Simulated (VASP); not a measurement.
Wanted: the native input for a VASP 6.6.1 run.

```
Task                   : single point
Functional             : PBEsol
Potentials or basis    : VASP PAW PBE potentials, release 64 (W_sv, S)
Cutoff                 : 520 eV
k mesh                 : 12 × 12 × 1
Occupations            : gaussian, width 0.02 eV
Spin                   : no spin polarisation
Dipole correction      : no
Further INCAR settings : ALGO = Normal; EDIFF = 1e-07; NBANDS = 49
```

The structure of WS2 lies in POSCAR:

```
WS2
1.0
    3.2403181907      0.0000000000      0.0000000000
   -1.6201590954      2.8061978695      0.0000000000
    0.0000000000      0.0000000000     27.8867142031
W S
3 6
Direct
    0.6666666667      0.3333333333      0.6597259989
    0.3333333333      0.6666666667      0.8847111706
    0.3333333333      0.6666666667      0.4347408272
    0.6666666667      0.3333333333      0.9396996529
    0.6666666667      0.3333333333      0.4897691299
    0.3333333333      0.6666666667      0.7147478192
    0.6666666667      0.3333333333      0.8296828679
    0.6666666667      0.3333333333      0.3797523449
    0.3333333333      0.6666666667      0.6047041786
```

This cell differs from its parent crystal: biaxial strain in the a-b plane: +3.0 %, then relaxed in part.

One way to write it, as run:

INCAR

```
SYSTEM = WS2
PREC = Accurate
ENCUT = 520
EDIFF = 1E-7
ISMEAR = 0
SIGMA = 0.02
LREAL = .False.
LASPH = .True.
NELM = 100
ALGO = Normal
ISIF = 2
LWAVE = .False.
LCHARG = .True.
GGA = PS
LELF = .True.
LVHAR = .True.
NBANDS = 49
```

KPOINTS

```
regular mesh
0
Gamma
  12 12 1
  0 0 0
```

Potentials or basis: VASP PAW PBE potentials, release 64 (W_sv, S).

Command:

```sh
$ cat potpaw_PBE.64/W_sv/POTCAR potpaw_PBE.64/S/POTCAR > POTCAR
$ mpirun -np 1 vasp_std > vasp.out
```

It gave:

```
Largest force          : 0.021 eV/Å
Band gap on the k mesh : 0.83 eV (least direct gap 1.51 eV)
```

Caveat: the cell differs from its parent crystal (biaxial strain in the a-b plane: +3.0 %, then relaxed in part); there is no dipole correction, which matters where the two faces differ; the PAW data sets were made with another functional, which shifts forces and pressure a little; spin-orbit coupling is left out, which moves the levels of the heavy elements.

It took 6.7 min on 1 thread of Intel(R) Xeon(R) Platinum 8488C (Sapphire Rapids), with other jobs on the host, peak memory 0.43 GiB.
